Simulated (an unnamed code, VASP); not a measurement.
## Mn: VASP beside the unnamed code

```xyz
4
Lattice="2.4811 0.0000 0.0000 -1.2406 2.1487 0.0000 0.0000 0.0000 8.1862" Properties=species:S:1:pos:R:3 pbc="T T T"
Mn    0.0000    1.4325    3.0147
Mn    1.2406    0.7162    7.1078
Mn    1.2406    0.7162    5.1715
Mn    0.0000    1.4325    1.0784
```

Alike in both runs: functional r2SCAN; k mesh 6 × 6 × 4; occupations gaussian, width 0.1 eV; no spin polarisation.

The unnamed code relaxed the structure, and its values are those at the end. VASP's run is a single point on that final structure, the one shown.

|  | VASP | unnamed code |
| --- | --- | --- |
| version | VASP 6.6.1 | unnamed code |
| potentials or method | VASP PAW PBE potentials, release 64 (Mn_sv) | scalar-relativistic, plane waves, PAW |
| plane-wave cutoff (eV) | 750 | 500 |
| valence electrons in the cell | 60 | 60 |

|  | VASP | unnamed code | unnamed code less VASP |
| --- | --- | --- | --- |
| gap on the k mesh at the Fermi level (eV) | none | none | - |
| pressure (GPa) | -0.3 | 0.1 | +0.41 |
| rms of the force components (eV/Å) | 0.088 | 0.008 | -0.0803 |

VASP's potentials were made for PBE, not for r2SCAN. A gap of «none» marks a metal or a gap that the smearing closes. With one functional, cell and mesh, what is left measures potentials, basis and numerics.

The k mesh is coarse, so the values compare programs but aren't converged.
